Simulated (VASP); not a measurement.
Input of a VASP 6.6.1 run:

File POSCAR:

```
TiSnPd
1.0
   -4.4010860000      0.0000000000      0.0000000000
   -2.1559960000      3.7769120000      0.0000000000
    0.0000000000      0.0000000000    -19.6696982700
Sn Ti Pd
1 1 1
Direct
    0.4650630000      0.4380460000      0.5678632200
    0.7953740000      0.7484840000      0.4778487200
    0.4138570000      0.4818750000      0.4321367800
```

The input INCAR.step1:

```
ALGO = Normal
DIPOL = 0.5 0.5 0.493
EDIFF = 1E-5
ENCUT = 440
GGA = PE
GGA_COMPAT = False
IDIPOL = 3
ISMEAR = -1
LASPH = True
LCHARG = False
LDIPOL = True
LREAL = False
LWAVE = True
NBANDS = 25
NELM = 120
NELMDL = -8
PREC = Accurate
SIGMA = 0.1
```

INCAR.step2

```
ALGO = Normal
DIPOL = 0.5 0.5 0.493
EDIFF = 1E-6
ENCUT = 440
GGA_COMPAT = False
IDIPOL = 3
ISIF = 2
ISMEAR = -1
ISTART = 1
LASPH = True
LCHARG = False
LDIPOL = True
LMIXTAU = True
LREAL = False
LWAVE = False
METAGGA = R2SCAN
NBANDS = 25
NELM = 120
PREC = Accurate
SIGMA = 0.1
```

File KPOINTS:

```
Automatic mesh
0
Gamma
  5 5 1
  0.5 0.5 0
```

Potentials or basis: VASP PAW PBE potentials, release 64 (Sn_d, Ti_sv, Pd).

The run is started by

```sh
$ cat potpaw_PBE.64/Sn_d/POTCAR potpaw_PBE.64/Ti_sv/POTCAR potpaw_PBE.64/Pd/POTCAR > POTCAR
$ cp INCAR.step1 INCAR
$ mpirun -np 1 vasp_std > vasp.out
$ cp INCAR.step2 INCAR
$ mpirun -np 1 vasp_std > vasp.out
```

(1) Predict the largest force.

(2) What does it give for the band gap on the k mesh?

## Answers

(1) 0.924 eV/Å.

(2) zero (bands 18 and 19 overlap by 0.21 eV).

Caveat: the PAW data sets were made with another functional, which shifts forces and pressure a little; spin-orbit coupling is left out, which moves the levels of the heavy elements.

Run time: the r2SCAN single point behind this (3 atoms in its input) took 12 min on one MPI rank of Intel Xeon (Emerald Rapids). The host was shared with other jobs.
